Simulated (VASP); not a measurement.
# CuSbSe4 (P4mm) in VASP: relaxation of cell and atoms with PBE

Aim: the relaxation of cell and atoms of CuSbSe4 with PBE.

Program: VASP 6.6.1. These are calculated values, not measurements. Logs are shortened: lines on timing, memory, paths and dates and some standing lists are left out, and cuts for length are marked.

**1. The cell of the first run**

Symmetry: P4mm, No. 99, tetragonal system. Conventional cell: a = 4.252 Å, b = 4.252 Å, c = 8.399 Å, α = 90.00°, β = 90.00°, γ = 90.00°. Cu (site symmetry 4mm) has 4 Se at 2.17 Å within 2.9 Å. Sb (site symmetry 4mm) has 8 Se at 2.76 to 3.22 Å and 4 Cu at 3.71 Å within 3.8 Å. Within 3.1 Å of Se (site symmetry 2mm) lie 2 Cu at 2.17 Å and 2 Sb at 2.76 Å and 4 Se at 3.01 Å. Se (site symmetry 2mm) has 4 Se at 3.01 Å and 2 Sb at 3.22 Å within 4.0 Å.

The cell was generated, and may not be a known phase.

**2. Relaxation of cell and atoms, PBE, collinear spin**

INCAR reads:

```
PREC = Accurate ; ENCUT = 600
EDIFF = 1E-6 ; ISMEAR = 0
SIGMA = 0.15 ; LREAL = False
LASPH = True ; NELM = 150
ALGO = Normal ; ISIF = 3
LWAVE = False ; LCHARG = False
ISPIN = 2 ; MAGMOM = 1 0 0 0 0 0
LORBIT = 11 ; LMAXMIX = 4
GGA = PE ; IBRION = 2
NSW = 36 ; EDIFFG = -0.08
```

KPOINTS reads:

```
Automatic mesh
0
Gamma
  3 3 2
```

POSCAR reads:

```
CuSbSe4
1.0
    4.2521324200      0.0000000000      0.0000000000
    0.0000000000      4.2521324200      0.0000000000
    0.0000000000      0.0000000000      8.3994655300
Cu Sb Se
1 1 4
Direct
    0.0000000000      0.0000000000      0.0333548100
    0.5000000000      0.5000000000      0.2930047500
    0.5000000000      0.0000000000      0.0840187800
    0.0000000000      0.5000000000      0.0840187800
    0.5000000000      0.0000000000      0.5804395800
    0.0000000000      0.5000000000      0.5804395800
```

Potentials or basis: VASP PAW PBE potentials, release 64 (Cu, Sb, Se).

Launch:

```console
$ cat potpaw_PBE.64/Cu/POTCAR potpaw_PBE.64/Sb/POTCAR potpaw_PBE.64/Se/POTCAR > POTCAR
$ mpirun -np 1 vasp_std > vasp.out
```

OUTCAR:

```text
PREC = Accurate
   ENCUT = 600
   EDIFF = 1E-6
   ISMEAR = 0
   LREAL = False
   LASPH = True
   NELM = 150
   ISIF = 3
   ISPIN = 2
   LORBIT = 11
   GGA = PE
   IBRION = 2
   NSW = 36
   EDIFFG = -0.08

 ion  position               nearest neighbor table
   1  0.000  0.000  0.033-   3 2.17   4 2.17   4 2.17   3 2.17
   2  0.500  0.500  0.293-   3 2.76   4 2.76   3 2.76   4 2.76   5 3.22   5 3.22   6 3.22   6 3.22

   3  0.500  0.000  0.084-   1 2.17   1 2.17   2 2.76   2 2.76
   4  0.000  0.500  0.084-   1 2.17   1 2.17   2 2.76   2 2.76
   5  0.500  0.000  0.580-   2 3.22   2 3.22
   6  0.000  0.500  0.580-   2 3.22   2 3.22

  LATTYP: Found a simple tetragonal cell.
 ALAT       =     4.2521324200
 C/A-ratio  =     1.9753537050

  Lattice vectors:

 A1 = (   4.2521324200,   0.0000000000,   0.0000000000)
 A2 = (   0.0000000000,   4.2521324200,   0.0000000000)
 A3 = (   0.0000000000,   0.0000000000,   8.3994655300)

Analysis of symmetry for initial positions (statically):
=====================================================================
 Subroutine PRICEL returns:
 Original cell was already a primitive cell.

 Routine SETGRP: Setting up the symmetry group for a
 simple tetragonal supercell.

 Subroutine GETGRP returns: Found  8 space group operations
 (whereof  8 operations were pure point group operations)
 out of a pool of 16 trial point group operations.

The static configuration has the point symmetry C_4v.

Analysis of symmetry for dynamics (positions and initial velocities):
=====================================================================
 Subroutine PRICEL returns:
 Original cell was already a primitive cell.

 Routine SETGRP: Setting up the symmetry group for a
 simple tetragonal supercell.

 Subroutine GETGRP returns: Found  8 space group operations
 (whereof  8 operations were pure point group operations)
 out of a pool of 16 trial point group operations.

The dynamic configuration has the point symmetry C_4v.

Analysis of structural, dynamic, and magnetic symmetry:
=====================================================================
 Subroutine PRICEL returns:
 Original cell was already a primitive cell.

 Routine SETGRP: Setting up the symmetry group for a
 simple tetragonal supercell.

 Subroutine GETGRP returns: Found  8 space group operations
 (whereof  8 operations were pure point group operations)
 out of a pool of 16 trial point group operations.

The overall configuration has the point symmetry C_4v.

 Subroutine INISYM returns: Found  8 space group operations
 (whereof  8 operations are pure point group operations),
 and found     1 'primitive' translations

----------------------------------------------------------------------------------------

                                     Primitive cell

  volume of cell :     151.8676

  direct lattice vectors                    reciprocal lattice vectors
     4.252132420  0.000000000  0.000000000     0.235176119  0.000000000  0.000000000
     0.000000000  4.252132420  0.000000000     0.000000000  0.235176119  0.000000000
     0.000000000  0.000000000  8.399465530     0.000000000  0.000000000  0.119055194

  length of vectors
     4.252132420  4.252132420  8.399465530     0.235176119  0.235176119  0.119055194

  position of ions in fractional coordinates (direct lattice)
     0.000000000  0.000000000  0.033354810
     0.500000000  0.500000000  0.293004750
     0.500000000  0.000000000  0.084018780
     0.000000000  0.500000000  0.084018780
     0.500000000  0.000000000  0.580439580
     0.000000000  0.500000000  0.580439580

  ion indices of the primitive-cell ions
   primitive index   ion index
                 1           1
                 2           2
                 3           3
                 4           4
                 5           5
                 6           6

----------------------------------------------------------------------------------------

 KPOINTS: Automatic mesh

Automatic generation of k-mesh.
 Grid dimensions read from file:
 generate k-points for:    3    3    2

 Generating k-lattice:

  Cartesian coordinates                     Fractional coordinates (reciprocal lattice)
     0.078392040  0.000000000  0.000000000     0.333333333  0.000000000  0.000000000
     0.000000000  0.078392040  0.000000000     0.000000000  0.333333333  0.000000000
     0.000000000  0.000000000  0.059527597     0.000000000  0.000000000  0.500000000

  Length of vectors
     0.078392040  0.078392040  0.059527597

  Shift w.r.t. Gamma in fractional coordinates (k-lattice)
     0.000000000  0.000000000  0.000000000

 Subroutine IBZKPT returns following result:
 ===========================================

 Found      6 irreducible k-points:

 Following reciprocal coordinates:
            Coordinates               Weight
  0.000000  0.000000  0.000000      1.000000
  0.333333  0.000000  0.000000      4.000000
  0.333333  0.333333  0.000000      4.000000
  0.000000  0.000000  0.500000      1.000000
  0.333333  0.000000  0.500000      4.000000
  0.333333  0.333333  0.500000      4.000000
   k-points           NKPTS =      6   k-points in BZ     NKDIM =      6   number of bands    NBANDS=     25
   number of dos      NEDOS =    301   number of ions     NIONS =      6
   total plane-waves  NPLWV =  90720
   dimension x,y,z NGX =    36 NGY =   36 NGZ =   70
   dimension x,y,z NGXF=    72 NGYF=   72 NGZF=  140
   ions per type =               1   1   4
   NGX,Y,Z   is equivalent  to a cutoff of  14.07, 14.07, 13.85 a.u.
   NGXF,Y,Z  is equivalent  to a cutoff of  28.15, 28.15, 27.71 a.u.
 SYSTEM =  unknown system
   PREC   = accura    normal or accurate (medium, high low for compatibility)
   ISTART =      0    job   : 0-new  1-cont  2-samecut
   ICHARG =      2    charge: 1-file 2-atom 10-const
   ISPIN  =      2    spin polarized calculation?
   LNONCOLLINEAR =      F non collinear calculations
   LSORBIT =      F    spin-orbit coupling
   LASPH  =      T    aspherical Exc in radial PAW
   ENCUT  =  600.0 eV  44.10 Ry    6.64 a.u.   8.49  8.49 16.78*2*pi/ulx,y,z
   NELM   =    150;   NELMIN=  2; NELMDL= -5     # of ELM steps
   EDIFF  = 0.1E-05   stopping-criterion for ELM
   LREAL  =      F    real-space projection
   EDIFFG = -.8E-01   stopping-criterion for IOM
   NSW    =     36    number of steps for IOM
   IBRION =      2    ionic relax: 0-MD 1-quasi-New 2-CG
   NFREE  =      1    steps in history (QN), initial steepest desc. (CG)
   ISIF   =      3    stress and relaxation
   ISYM   =      2    0-nonsym 1-usesym 2-fastsym
   POTIM  = 0.5000    time-step for ionic-motion
   TEBEG  =    0.0;   TEEND  =   0.0 temperature during run
   PSTRESS=    0.0 pullay stress
   NELECT =      40.0000    total number of electrons
   NUPDOWN=      -1.0000    fix difference up-down
   EMIN   =  10.00;   EMAX   =-10.00  energy-range for DOS
   EFERMI =   0.00;   METHOD = LEGACY
   ISMEAR =     0;   SIGMA  =   0.15  broadening in eV -4-tet -1-fermi 0-gaus
   EFERMI_NEDOS =   21; number of points for ismear=-14 and -15
   IALGO  =     38    algorithm
   IMIX   =      4    mixing-type and parameters
     AMIX     =   0.40;   BMIX     =  1.00
     AMIX_MAG =   1.60;   BMIX_MAG =  1.00
  volume/ion in A,a.u.               =      25.31       170.81
  Fermi-wavevector in a.u.,A,eV,Ry     =   1.049397  1.983073 14.983195  1.101234
  Thomas-Fermi vector in A             =   2.184358
   LORBIT       =     11    0 simple, 1 ext, 2 COOP (PROOUT), +10 PAW based schemes
   GGA     = PE    functional components
   LHFCALC =     F    Hartree Fock is set to
   AEXX    =    0.0000 exact exchange contribution
   IVDW    =     0    specifies the selected vdW correction
   LEPSILON=     F    determine dielectric tensor
   LRPA    =     F    only Hartree local field effects (RPA)
 conjugate gradient relaxation of ions
 spin polarized calculation
 Gauss-broadening in eV      SIGMA  =   0.15
  energy-cutoff  :      600.00
  volume of cell :      151.87
 maximum number of plane-waves:      5087
 NGX is ok and might be reduce to    36

--------------------------------------- Ionic step        1  -------------------------------------------

 number of electron      39.9999997 magnetization       0.0893999

 number of electron      39.9999997 magnetization      -0.0016205

 Free energy of the ion-electron system (eV)
  ---------------------------------------------------
  ext. energy  EPLUGINS =         0.00000000
  ---------------------------------------------------
  free energy    TOTEN  =       -19.51634754 eV

  energy without entropy =      -19.47378555  energy(sigma->0) =      -19.49506655

------------------------ aborting loop because EDIFF is reached ----------------------------------------

  FORCE on cell =-STRESS in cart. coord.  units (eV):
  Direction    XX          YY          ZZ          XY          YZ          ZX
  --------------------------------------------------------------------------------------
  -------------------------------------------------------------------------------------
  Total       15.2366961     15.2366961     -0.2749478      0.0000000      0.0000000      0.0000000
  in kB      160.7445196    160.7445196     -2.9006518      0.0000000      0.0000000      0.0000000
  external PRESSURE =     106.1961291 kB  Pullay stress =       0.0000000 kB
[... 103 lines left out ...]
  FREE ENERGIE OF THE ION-ELECTRON SYSTEM (eV)
  ---------------------------------------------------
  free  energy   TOTEN  =       -20.5507713925 eV

  energy  without entropy=      -20.4924655214  energy(sigma->0) =      -20.52161846

[... ionic steps 4 to 11 ...]

--------------------------------------- Ionic step       12  -------------------------------------------

 number of electron      39.9999994 magnetization       0.0000000

 number of electron      39.9999994 magnetization      -0.0000002

------------------------ aborting loop because EDIFF is reached ----------------------------------------

  FORCE on cell =-STRESS in cart. coord.  units (eV):
  Direction    XX          YY          ZZ          XY          YZ          ZX
  --------------------------------------------------------------------------------------
  -------------------------------------------------------------------------------------
  Total       -0.1264214     -0.1264214     -0.3286056      0.0000000      0.0000000      0.0000000
  in kB       -1.2396004     -1.2396004     -3.2220781      0.0000000      0.0000000      0.0000000
  external PRESSURE =      -1.9004263 kB  Pullay stress =       0.0000000 kB
[... 69 lines left out ...]
--------------------------------------- Ionic step       14  -------------------------------------------

 number of electron      39.9999997 magnetization       0.0000019

 number of electron      39.9999997 magnetization      -0.0000016

 Free energy of the ion-electron system (eV)
  ---------------------------------------------------
  ext. energy  EPLUGINS =         0.00000000
  ---------------------------------------------------
  free energy    TOTEN  =       -20.74714071 eV

  energy without entropy =      -20.69625523  energy(sigma->0) =      -20.72169797

 E-fermi :   3.0970     XC(G=0):  -8.9247

 val. band max:        3.0436614134   @ k =   0.3333   0.0000   0.0000
 cond. band min:       3.1126261863   @ k =   0.3333   0.0000   0.0000
 fundamental gap:      0.0689647729
 Fermi energy:         3.0969716768

 spin component 1

 k-point     1 :       0.0000    0.0000    0.0000
  band No.  band energies     occupation
      1     -11.2886      1.00000
      2     -10.1500      1.00000
      3      -8.6936      1.00000
      4      -7.9085      1.00000
      5      -5.4690      1.00000
      6      -1.8637      1.00000
[... 157 lines left out ...]
     24       6.0399      0.00000
     25       6.6967      0.00000
 Fermi energy:         3.0969716768

 spin component 2

 k-point     1 :       0.0000    0.0000    0.0000
  band No.  band energies     occupation
      1     -11.2886      1.00000
      2     -10.1500      1.00000
      3      -8.6936      1.00000
      4      -7.9085      1.00000
      5      -5.4690      1.00000
      6      -1.8637      1.00000
[... 190 lines left out ...]
  FREE ENERGIE OF THE ION-ELECTRON SYSTEM (eV)
  ---------------------------------------------------
  free  energy   TOTEN  =       -20.7471407109 eV

  energy  without entropy=      -20.6962552322  energy(sigma->0) =      -20.72169797

 reached required accuracy - stopping structural energy minimisation

 total charge

# of ion       s       p       d       tot
------------------------------------------
    1        0.398   0.345   9.222   9.966
    2        1.279   0.888   0.067   2.234
    3        1.492   2.267   0.048   3.806
    4        1.492   2.267   0.048   3.806
    5        1.511   2.107   0.020   3.638
    6        1.511   2.107   0.020   3.638
--------------------------------------------------
tot          7.683   9.981   9.425  27.089

 magnetization (x)

# of ion       s       p       d       tot
------------------------------------------
    1       -0.000   0.000   0.000   0.000
    2        0.000  -0.000  -0.000  -0.000
    3       -0.000   0.000  -0.000   0.000
    4       -0.000   0.000  -0.000   0.000
    5        0.000   0.000   0.000   0.000
    6        0.000   0.000   0.000   0.000
--------------------------------------------------
tot          0.000   0.000   0.000   0.000
```

Wall time 27 min (1 thread of AMD EPYC 7R13, shared host); peak memory 0.39 GiB.

Results:

- Free energy: -20.7471 eV
- Relaxed volume: 26.91 Å³/atom
- Relaxed cell: a = 4.533 Å, b = 4.533 Å, c = 7.858 Å, α = 90.00°, β = 90.00°, γ = 90.00°
- Space group after relaxing (to 0.1 Å): P4mm (No. 99)
- Energy gained by relaxing: 205.1 meV/atom
- Ionic steps: 14
- Pressure after relaxing: -0.1 GPa
- Largest force after relaxing: 0.062 eV/Å
- Band gap on the k mesh: zero (filled and empty bands overlap)
- Net moment: 0.00 μB per cell
- Valence electrons inside the program's atomic spheres: Cu 9.97; Sb 2.23; Se 3.81, 3.64 (each value once)

Forces on the atoms (eV/Å):
```
Cu   0.000  0.000 -0.003
Sb   0.000  0.000  0.025
Se   0.000  0.000 -0.062
Se   0.000  0.000 -0.062
Se   0.000  0.000  0.050
Se   0.000  0.000  0.050
```

Step by step:
```csv
step,energy change (eV),largest force (eV/Å),pressure (GPa),volume (Å³)
1,0.0000,1.7834,10.62,151.87
2,-0.6936,0.3425,-5.03,190.93
3,-1.0344,0.4580,-1.18,174.24
4,-1.0342,0.4619,-0.95,173.77
5,-1.1098,0.4048,-0.55,170.33
6,-1.1458,0.7910,0.20,165.97
7,-1.1793,0.5365,-0.06,165.23
8,-1.1989,0.2705,-0.27,164.03
9,-1.2179,0.1943,0.32,162.15
10,-1.2182,0.2067,0.39,161.91
11,-1.2225,0.1238,-0.30,163.66
12,-1.2226,0.1353,-0.19,163.40
13,-1.2258,0.1022,-0.18,162.92
14,-1.2308,0.0619,-0.12,161.47
```

Final structure:
```
CELL_PARAMETERS angstrom
4.53304 0.00000 0.00000
0.00000 4.53304 0.00000
0.00000 0.00000 7.85812
ATOMIC_POSITIONS crystal
Cu 0.00000 0.00000 0.00204
Sb 0.50000 0.50000 0.32266
Se 0.50000 0.00000 0.09137
Se 0.00000 0.50000 0.09137
Se 0.50000 0.00000 0.57392
Se 0.00000 0.50000 0.57392
```

Levels at points of the mesh, in eV from the Fermi level:
Spin up:
```
           k point  band 15  band 16  band 17  band 18  band 19  band 20  band 21  band 22  band 23  band 24
(0.00, 0.00, 0.00)    -2.09    -1.79    -1.03    -0.44    -0.44     0.43     0.92     0.92     1.34     2.15
(0.00, 0.00, 0.50)    -2.29    -0.91    -0.70    -0.32    -0.32    -0.13     0.86     0.86     0.94     2.30
```
Spin down:
```
           k point  band 17  band 18  band 19  band 20  band 21  band 22
(0.00, 0.00, 0.00)    -1.03    -0.44    -0.44     0.43     0.92     0.92
(0.00, 0.00, 0.50)    -0.70    -0.32    -0.32    -0.13     0.86     0.86
```

Caveat: the k points lie up to 0.46 Å⁻¹ apart in the final cell, too coarse for converged energies and pressures of a metal; spin-orbit coupling is left out, which moves the levels of the heavy elements; the relaxation stopped at a loose force limit of 0.08 eV/Å, so its end isn't a converged minimum. With open d or f shells a metallic result of PBE can be an artefact of self-interaction; +U or a hybrid may open a gap.

The gap in the log of VASP goes by the Fermi energy; the results here count the filled bands.